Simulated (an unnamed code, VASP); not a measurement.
Two plane-wave programs on SnO2

Contents of INCAR:

```
ALGO = Normal ; EDIFF = 1E-6
ENCUT = 520 ; GGA = PE
ISIF = 2 ; ISMEAR = 0
IVDW = 12 ; LASPH = T
LCHARG = F ; LREAL = F
LWAVE = F ; NBANDS = 35
NELM = 80 ; PREC = Accurate
SIGMA = 0.05
```

The input KPOINTS:

```
k-points
0
Gamma
  12 12 4
```

Contents of POSCAR:

```
SnO2
1.0
    3.1667397261      0.0000000000      0.0000000000
   -1.5833698630      2.7424770500      0.0000000000
    0.0000000000      0.0000000000      9.9878970962
Sn O
2 4
Direct
    0.0000000000      0.0000000000      0.5000000000
    0.0000000000      0.0000000000      0.0000000000
    0.6666666667      0.3333333333      0.4017901367
    0.6666666667      0.3333333333      0.0982098633
    0.3333333333      0.6666666667      0.5982098633
    0.3333333333      0.6666666667      0.9017901367
```

Input for the unnamed code:

```yaml
crystal:
  lattice:
    - [3.1667397261, 0.0, 0.0]
    - [-1.583369863, 2.74247705, 0.0]
    - [0.0, 0.0, 9.9878970962]
  atoms:
    - { symbol: Sn, position: [0.0, 0.0, 0.5] }
    - { symbol: Sn, position: [0.0, 0.0, 0.0] }
    - { symbol: O, position: [0.6666666667, 0.3333333333, 0.4017901367] }
    - { symbol: O, position: [0.6666666667, 0.3333333333, 0.0982098633] }
    - { symbol: O, position: [0.3333333333, 0.6666666667, 0.5982098633] }
    - { symbol: O, position: [0.3333333333, 0.6666666667, 0.9017901367] }
basis:
  ecutwfc: 520.0
kpoints:
  mp_grid: { grid: [12, 12, 4] }
hamiltonian:
  xc: pbe
  dispersion: d3bj
scf:
  occupations: { method: gaussian, width: 0.05 }
output:
  forces: true
  stress: true
  eigenvalues: true
```

Alike in both runs: task single point; functional PBE; dispersion D3(BJ); k mesh 12 × 12 × 4; occupations gaussian, width 0.05 eV; no spin polarisation.

|  | VASP | unnamed code |
| --- | --- | --- |
| version | VASP 6.6.1 | unnamed code |
| potentials or method | VASP PAW PBE potentials, release 64 (Sn_d, O) | scalar-relativistic, plane waves, PAW |
| plane-wave cutoff (eV) | 520 | 520 |
| valence electrons in the cell | 52 | 52 |

The unnamed code gave:

| Quantity | Value |
| --- | --- |
| gap on the k mesh at the Fermi level (eV) | 2.32 |
| least direct gap on the mesh (eV) | 2.78 |
| pressure (GPa) | 8.4 |
| traceless stress, the component that is largest in VASP (GPa) | -2.09 |
| rms of the force components (eV/Å) | 0.362 |

Task: What did VASP give for the same quantities?

Result: gap on the k mesh at the Fermi level (eV): 2.29; least direct gap on the mesh (eV): 2.76; pressure (GPa): 9.1; traceless stress, the component that is largest in VASP (GPa): -2.52; rms of the force components (eV/Å): 0.390.

Atom by atom the forces differ by 0.028 eV/Å (rms over components).

How long it took:

- unnamed code: 2.9 s of wall time on 1 thread of an AMD EPYC 9R45 (Zen 5), started by `dft run input.yaml --threads 1 --pin off --max-ram 2048MiB --backend cpu --events-out ev --progress --plain --runs-dir out`.

Each time is that of a single run on a host shared with other jobs, which can slow it. A time includes anything else that the run computed. The unnamed code was a development build. These times show the scale of the cost.
